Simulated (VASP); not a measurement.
# Be6N (P6/mmm) in VASP: relaxation of cell and atoms with PBE

Aim: the relaxation of cell and atoms of Be6N with PBE.

Program: VASP 6.6.1. These are calculated values, not measurements. Logs are shortened: lines on timing, memory, paths and dates and some standing lists are left out, and cuts for length are marked.

### 1 The cell of the first run

Symmetry: P6/mmm, No. 191, hexagonal system. The conventional cell has a = 3.900 Å, b = 3.900 Å, c = 3.304 Å, α = 90.00°, β = 90.00°, γ = 120.00°. Be (site symmetry m2m) has 3 Be at 1.30 Å within 1.7 Å. Within 2.8 Å of N (site symmetry 6/mmm) lie 12 Be at 2.10 Å.

The cell was generated, and may not be a known phase.

### 2 Relaxation of cell and atoms, PBE

INCAR

```
SYSTEM = Be6N
ALGO = Normal ; EDIFF = 1E-7
EDIFFG = -0.04 ; ENCUT = 1330
GGA = PE ; GGA_COMPAT = .False.
IBRION = 2 ; ISIF = 3
ISMEAR = 0 ; LASPH = .True.
LCHARG = .False. ; LREAL = .False.
LWAVE = .False. ; NELM = 120
NELMIN = 4 ; NSW = 90
PREC = Accurate ; SIGMA = 0.1
```

KPOINTS

```
k-points
0
Gamma
  6 6 6
  0 0 0
```

POSCAR

```
Be6N
1.0
    3.8995017900      0.0000000000      0.0000000000
   -1.9497509000      3.3770676100      0.0000000000
    0.0000000000      0.0000000000      3.3042655200
Be N
6 1
Direct
    0.0000000000      0.3336124100      0.5000000000
    0.6663875900      0.6663875900      0.5000000000
    0.3336124100      0.0000000000      0.5000000000
    0.0000000000      0.6663875900      0.5000000000
    0.3336124100      0.3336124100      0.5000000000
    0.6663875900      0.0000000000      0.5000000000
    0.0000000000      0.0000000000      0.0000000000
```

Potentials or basis: VASP PAW PBE potentials, release 64 (Be, N_h).

Command:

```bash
> cat potpaw_PBE.64/Be/POTCAR potpaw_PBE.64/N_h/POTCAR > POTCAR
> mpirun -np 1 vasp_std > vasp.out
```

OUTCAR:

```text
SYSTEM = Be6N
   EDIFF = 1E-7
   EDIFFG = -0.04
   ENCUT = 1330
   GGA = PE
   IBRION = 2
   ISIF = 3
   ISMEAR = 0
   LASPH = .True.
   LREAL = .False.
   NELM = 120
   NELMIN = 4
   NSW = 90
   PREC = Accurate

 ion  position               nearest neighbor table
   1  0.000  0.334  0.500-   4 1.30   6 1.30   5 1.30   3 2.25   2 2.25   3 2.25   2 2.25   2 2.25
                             3 2.25
   2  0.666  0.666  0.500-   5 1.30   4 1.30   6 1.30   1 2.25   3 2.25   1 2.25   3 2.25   3 2.25
                             1 2.25
   3  0.334  0.000  0.500-   6 1.30   4 1.30   5 1.30   1 2.25   1 2.25   2 2.25   2 2.25   2 2.25
                             1 2.25
   4  0.000  0.666  0.500-   1 1.30   3 1.30   2 1.30   6 2.25   5 2.25   6 2.25   5 2.25   5 2.25
                             6 2.25
   5  0.334  0.334  0.500-   2 1.30   1 1.30   3 1.30   4 2.25   6 2.25   4 2.25   6 2.25   6 2.25
                             4 2.25
   6  0.666  0.000  0.500-   3 1.30   1 1.30   2 1.30   4 2.25   4 2.25   5 2.25   5 2.25   5 2.25
                             4 2.25
   7  0.000  0.000  0.000-

  LATTYP: Found a hexagonal cell.
 ALAT       =     3.8995017900
 C/A-ratio  =     0.8473558157

  Lattice vectors:

 A1 = (   3.8995017900,   0.0000000000,   0.0000000000)
 A2 = (  -1.9497509000,   3.3770676100,   0.0000000000)
 A3 = (   0.0000000000,   0.0000000000,   3.3042655200)

Analysis of symmetry for initial positions (statically):
=====================================================================
 Subroutine PRICEL returns:
 Original cell was already a primitive cell.

 Routine SETGRP: Setting up the symmetry group for a
 hexagonal supercell.

 Subroutine GETGRP returns: Found 24 space group operations
 (whereof 24 operations were pure point group operations)
 out of a pool of 24 trial point group operations.

The static configuration has the point symmetry D_6h.

Analysis of symmetry for dynamics (positions and initial velocities):
=====================================================================
 Subroutine PRICEL returns:
 Original cell was already a primitive cell.

 Routine SETGRP: Setting up the symmetry group for a
 hexagonal supercell.

 Subroutine GETGRP returns: Found 24 space group operations
 (whereof 24 operations were pure point group operations)
 out of a pool of 24 trial point group operations.

The dynamic configuration has the point symmetry D_6h.

 Subroutine INISYM returns: Found 24 space group operations
 (whereof 24 operations are pure point group operations),
 and found     1 'primitive' translations

----------------------------------------------------------------------------------------

                                     Primitive cell

  volume of cell :      43.5135

  direct lattice vectors                    reciprocal lattice vectors
     3.899501790  0.000000000  0.000000000     0.256443016  0.148057445  0.000000000
    -1.949750900  3.377067610  0.000000000     0.000000000  0.296114889  0.000000000
     0.000000000  0.000000000  3.304265520     0.000000000  0.000000000  0.302639117

  length of vectors
     3.899501790  3.899501791  3.304265520     0.296114889  0.296114889  0.302639117

  position of ions in fractional coordinates (direct lattice)
     0.000000000  0.333612410  0.500000000
     0.666387590  0.666387590  0.500000000
     0.333612410  0.000000000  0.500000000
     0.000000000  0.666387590  0.500000000
     0.333612410  0.333612410  0.500000000
     0.666387590  0.000000000  0.500000000
     0.000000000  0.000000000  0.000000000

  ion indices of the primitive-cell ions
   primitive index   ion index
                 1           1
                 2           2
                 3           3
                 4           4
                 5           5
                 6           6
                 7           7

----------------------------------------------------------------------------------------

 KPOINTS: k-points

Automatic generation of k-mesh.
 Grid dimensions read from file:
 generate k-points for:    6    6    6

 Generating k-lattice:

  Cartesian coordinates                     Fractional coordinates (reciprocal lattice)
     0.042740503  0.024676241  0.000000000     0.166666667  0.000000000  0.000000000
     0.000000000  0.049352481  0.000000000     0.000000000  0.166666667  0.000000000
     0.000000000  0.000000000  0.050439853     0.000000000  0.000000000  0.166666667

  Length of vectors
     0.049352481  0.049352481  0.050439853

  Shift w.r.t. Gamma in fractional coordinates (k-lattice)
     0.000000000  0.000000000  0.000000000

 Subroutine IBZKPT returns following result:
 ===========================================

 Found     28 irreducible k-points:

 Following reciprocal coordinates:
            Coordinates               Weight
  0.000000  0.000000  0.000000      1.000000
  0.166667  0.000000  0.000000      6.000000
  0.333333  0.000000  0.000000      6.000000
  0.500000  0.000000  0.000000      3.000000
  0.166667  0.166667  0.000000      6.000000
  0.333333  0.166667  0.000000     12.000000
[... 16 lines left out ...]
  0.166667  0.000000  0.500000      6.000000
  0.333333  0.000000  0.500000      6.000000
 [... further k-points ...]
   k-points           NKPTS =     28   k-points in BZ     NKDIM =     28   number of bands    NBANDS=     12
   number of dos      NEDOS =    301   number of ions     NIONS =      7
   total plane-waves  NPLWV =  92160
   dimension x,y,z NGX =    48 NGY =   48 NGZ =   40
   dimension x,y,z NGXF=    96 NGYF=   96 NGZF=   80
   ions per type =               6   1
   NGX,Y,Z   is equivalent  to a cutoff of  20.46, 20.46, 20.13 a.u.
   NGXF,Y,Z  is equivalent  to a cutoff of  40.93, 40.93, 40.25 a.u.
 SYSTEM =  Be6N
   PREC   = accura    normal or accurate (medium, high low for compatibility)
   ISTART =      0    job   : 0-new  1-cont  2-samecut
   ICHARG =      2    charge: 1-file 2-atom 10-const
   ISPIN  =      1    spin polarized calculation?
   LNONCOLLINEAR =      F non collinear calculations
   LSORBIT =      F    spin-orbit coupling
   LASPH  =      T    aspherical Exc in radial PAW
   ENCUT  = 1330.0 eV  97.75 Ry    9.89 a.u.  11.60 11.60  9.83*2*pi/ulx,y,z
   NELM   =    120;   NELMIN=  4; NELMDL= -5     # of ELM steps
   EDIFF  = 0.1E-06   stopping-criterion for ELM
   LREAL  =      F    real-space projection
   EDIFFG = -.4E-01   stopping-criterion for IOM
   NSW    =     90    number of steps for IOM
   IBRION =      2    ionic relax: 0-MD 1-quasi-New 2-CG
   NFREE  =      1    steps in history (QN), initial steepest desc. (CG)
   ISIF   =      3    stress and relaxation
   ISYM   =      2    0-nonsym 1-usesym 2-fastsym
   POTIM  = 0.5000    time-step for ionic-motion
   TEBEG  =    0.0;   TEEND  =   0.0 temperature during run
   PSTRESS=    0.0 pullay stress
   NELECT =      17.0000    total number of electrons
   NUPDOWN=      -1.0000    fix difference up-down
   EMIN   =  10.00;   EMAX   =-10.00  energy-range for DOS
   EFERMI =   0.00;   METHOD = LEGACY
   ISMEAR =     0;   SIGMA  =   0.10  broadening in eV -4-tet -1-fermi 0-gaus
   EFERMI_NEDOS =   21; number of points for ismear=-14 and -15
   IALGO  =     38    algorithm
   IMIX   =      4    mixing-type and parameters
     AMIX     =   0.40;   BMIX     =  1.00
     AMIX_MAG =   1.60;   BMIX_MAG =  1.00
  volume/ion in A,a.u.               =       6.22        41.95
  Fermi-wavevector in a.u.,A,eV,Ry     =   1.196786  2.261598 19.487583  1.432297
  Thomas-Fermi vector in A             =   2.332718
   LORBIT       =      0    0 simple, 1 ext, 2 COOP (PROOUT), +10 PAW based schemes
   GGA     = PE    functional components
   LHFCALC =     F    Hartree Fock is set to
   AEXX    =    0.0000 exact exchange contribution
   IVDW    =     0    specifies the selected vdW correction
   LEPSILON=     F    determine dielectric tensor
   LRPA    =     F    only Hartree local field effects (RPA)
 conjugate gradient relaxation of ions
 non-spin polarized calculation
 Gauss-broadening in eV      SIGMA  =   0.10
  energy-cutoff  :     1330.00
  volume of cell :       43.51
 maximum number of plane-waves:      4838
 NGX is ok and might be reduce to    48

--------------------------------------- Ionic step        1  -------------------------------------------

 number of electron      17.0000000 magnetization

 Free energy of the ion-electron system (eV)
  ---------------------------------------------------
  ext. energy  EPLUGINS =         0.00000000
  ---------------------------------------------------
  free energy    TOTEN  =        18.15468207 eV

  energy without entropy =       18.17082125  energy(sigma->0) =       18.16275166

------------------------ aborting loop because EDIFF is reached ----------------------------------------

  FORCE on cell =-STRESS in cart. coord.  units (eV):
  Direction    XX          YY          ZZ          XY          YZ          ZX
  --------------------------------------------------------------------------------------
  -------------------------------------------------------------------------------------
  Total       88.3751088     88.3751087      0.9581738     -0.0000001     -0.0000000      0.0000000
  in kB     3253.9938373   3253.9938330     35.2801996     -0.0000048     -0.0000000      0.0000000
  external PRESSURE =    2181.0892900 kB  Pullay stress =       0.0000000 kB
[... 831 lines left out ...]
 k-point    24 :       0.3333    0.0000    0.5000
  band No.  band energies     occupation
      1      -7.5615      2.00000
      2      -5.0520      2.00000
      3       0.3682      2.00000
      4       0.5342      2.00000
      5       3.5863      2.00000
      6       5.7308      0.06959
      7       6.2417      0.00000
      8       6.8574      0.00000
      9       7.6870      0.00000
     10       8.4929      0.00000
     11       8.7638      0.00000
     12       9.7169      0.00000

 [... further k-points ...]

[... ionic steps 4 to 16 ...]

--------------------------------------- Ionic step       17  -------------------------------------------

 number of electron      17.0000000 magnetization

------------------------ aborting loop because EDIFF is reached ----------------------------------------

  FORCE on cell =-STRESS in cart. coord.  units (eV):
  Direction    XX          YY          ZZ          XY          YZ          ZX
  --------------------------------------------------------------------------------------
  -------------------------------------------------------------------------------------
  Total       -0.1666480     -0.1666480     -1.4383410      0.0000000      0.0000000      0.0000000
  in kB       -3.8124182     -3.8124181    -32.9050256      0.0000000      0.0000000      0.0000000
  external PRESSURE =     -13.5099540 kB  Pullay stress =       0.0000000 kB
[... 67 lines left out ...]
  energy  without entropy=      -22.3441508598  energy(sigma->0) =      -22.34683812

--------------------------------------- Ionic step       19  -------------------------------------------

 number of electron      16.9999999 magnetization

 Free energy of the ion-electron system (eV)
  ---------------------------------------------------
  ext. energy  EPLUGINS =         0.00000000
  ---------------------------------------------------
  free energy    TOTEN  =       -22.35007782 eV

  energy without entropy =      -22.34469294  energy(sigma->0) =      -22.34738538

 E-fermi :   4.6149     XC(G=0):  -9.8744

 val. band max:        4.5830714815   @ k =   0.0000   0.0000   0.1667
 cond. band min:       4.6267671383   @ k =   0.0000   0.0000   0.1667
 fundamental gap:      0.0436956568
 Fermi energy:         4.6148940756

 k-point     1 :       0.0000    0.0000    0.0000
  band No.  band energies     occupation
      1     -13.0455      2.00000
      2      -3.5946      2.00000
      3      -3.5946      2.00000
      4      -3.1809      2.00000
      5      -0.6760      2.00000
      6      -0.6760      2.00000
      7       0.5136      2.00000
      8       3.9271      2.00000
      9       3.9963      2.00000
     10       3.9963      2.00000
     11       4.3441      1.99987
     12       4.3441      1.99987
[... 379 lines left out ...]
  FREE ENERGIE OF THE ION-ELECTRON SYSTEM (eV)
  ---------------------------------------------------
  free  energy   TOTEN  =       -22.3500778177 eV

  energy  without entropy=      -22.3446929421  energy(sigma->0) =      -22.34738538

 reached required accuracy - stopping structural energy minimisation
```

Run time: 9.4 min. Hardware: 1 thread of AMD EPYC 9R45 (Zen 5), shared host; peak memory 0.3 GiB.

What came out:

- Free energy: -22.3501 eV
- Relaxed volume: 9.89 Å³/atom
- Relaxed cell: a = 6.347 Å, b = 6.347 Å, c = 1.984 Å, α = 90.00°, β = 90.00°, γ = 120.00°
- Space group after relaxing (to 0.1 Å): P6/mmm (No. 191)
- Energy gained by relaxing: 5786.4 meV/atom
- Ionic steps: 19
- Pressure after relaxing: -0.1 GPa
- Largest force after relaxing: 0.017 eV/Å

Forces in eV/Å, atoms in the order of the input:
```
Be   0.009 -0.015  0.000
Be   0.009  0.015  0.000
Be  -0.017  0.000  0.000
Be  -0.009  0.015  0.000
Be  -0.009 -0.015  0.000
Be   0.017  0.000  0.000
N    0.000  0.000  0.000
```

The path:
```
step  energy change (eV)  largest force (eV/Å)  pressure (GPa)  volume (Å³)
   1              0.0000                0.0699          218.11        43.51
   2            -35.3655                0.4428           -8.56       113.40
   3            -35.4063                0.4639           -1.22       100.29
   4            -35.5046                0.4547           -5.16       106.45
   5            -35.5019                0.4575           -4.28       104.91
   6            -36.2515                0.0375           -5.12        98.79
   7            -37.7926                0.4709           -5.59        86.73
   8            -38.6201                2.1238           26.97        61.22
   9            -38.8248                0.8909           -3.92        78.99
  10            -39.6666                1.2113            4.49        70.22
  11            -40.1231                1.0821            4.18        69.14
  12            -40.1198                0.9968            4.37        68.98
  13            -40.1247                1.0438            4.24        69.07
  14            -40.3974                0.4798           -1.75        71.54
  15            -40.4322                0.1876           -4.12        72.77
  16            -40.4969                0.0022           -1.76        70.41
  17            -40.4983                0.0367           -1.35        70.03
  18            -40.5042                0.0119            0.29        68.96
  19            -40.5048                0.0170           -0.08        69.20
```

Final structure:
```
Be N
1.0
     6.34670    0.00000    0.00000
    -3.17335    5.49641    0.00000
     0.00000    0.00000    1.98365
Be N
6 1
Cartesian
  5.2764 1.8538 0.9918
  2.1030 3.6426 0.9918
  -1.0327 5.4964 0.9918
  -2.1030 3.6426 0.9918
  1.0703 1.8538 0.9918
  4.2061 0.0000 0.9918
  0.0000 0.0000 0.0000
```

Caveat: the volume moved by over 15 % at a fixed basis, so the end points are rough; the highest band is partly filled, so the run has too few bands.
